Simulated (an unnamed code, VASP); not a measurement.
One calculation of NaCl, two programs

Contents of POSCAR:

```
NaCl
1.0
    4.6246801083      0.0000000000      0.0000000000
   -2.3123400541      4.0050904582      0.0000000000
    0.0000000000      0.0000000000      5.4560669891
Na Cl
2 2
Direct
    0.3333333333      0.6666666667      0.2500000000
    0.6666666667      0.3333333333      0.7500000000
    0.6666666667      0.3333333333      0.2500000000
    0.3333333333      0.6666666667      0.7500000000
```

File INCAR.step1:

```
PREC = Accurate
ENCUT = 520
ISMEAR = 0
SIGMA = 0.01
LREAL = F
LASPH = T
NELM = 80
NBANDS = 22
GGA = PE
ALGO = Normal
EDIFF = 1E-4
LWAVE = T
LCHARG = F
```

The input INCAR.step2:

```
PREC = Accurate
ENCUT = 520
EDIFF = 1E-6
ISMEAR = 0
SIGMA = 0.01
LREAL = F
LASPH = T
NELM = 80
ALGO = Normal
ISIF = 2
LWAVE = F
LCHARG = F
METAGGA = R2SCAN
LMIXTAU = T
NBANDS = 22
ISTART = 1
```

Contents of KPOINTS:

```
regular mesh
0
Gamma
  6 6 4
```

Input for the unnamed code:

```yaml
crystal:
  lattice:
    - [4.6246801083, 0.0, 0.0]
    - [-2.3123400541, 4.0050904582, 0.0]
    - [0.0, 0.0, 5.4560669891]
  atoms:
    - { symbol: Na, position: [0.3333333333, 0.6666666667, 0.25] }
    - { symbol: Na, position: [0.6666666667, 0.3333333333, 0.75] }
    - { symbol: Cl, position: [0.6666666667, 0.3333333333, 0.25] }
    - { symbol: Cl, position: [0.3333333333, 0.6666666667, 0.75] }
kpoints:
  mp_grid: { grid: [6, 6, 4] }
hamiltonian:
  xc: r2scan
scf:
  occupations: { method: fixed }
  n_extra_bands: 5
output:
  forces: true
  stress: true
  eigenvalues: true
```

Alike in both runs: task single point; functional r2SCAN; k mesh 6 × 6 × 4; no spin polarisation.

|  | VASP | unnamed code |
| --- | --- | --- |
| version | VASP 6.6.1 | unnamed code |
| potentials or method | VASP PAW PBE potentials, release 64 (Na_pv, Cl) | plane waves, PAW |
| plane-wave cutoff (eV) | 520 | 500 |
| occupations | gaussian, width 0.01 eV | fixed |
| valence electrons in the cell | 28 | 32 |

```tsv
	VASP	unnamed code	unnamed code less VASP
gap on the k mesh at the Fermi level (eV)	5.61	5.60	-0.012
pressure (GPa)	1.4	1.5	+0.18
traceless stress, the component that is largest in VASP (GPa)	0.15	0.19	+0.045
```

VASP's potentials were made for PBE, not for r2SCAN. VASP's potentials hold 28 valence electrons a cell and the unnamed code's 32, so a difference there can come from the potentials and not from the codes.

Cost of the runs:

- unnamed code: 3.4 s of wall time on 2 threads of an Arm Neoverse V1, started by `dft run input.yaml --threads 2 --pin off --max-ram 2764MiB --backend cpu --events-out ev --progress --plain --runs-dir out`.

Each run was timed once on a host shared with other jobs, which can slow it. A time includes anything else that the run computed. The unnamed code was a development build.
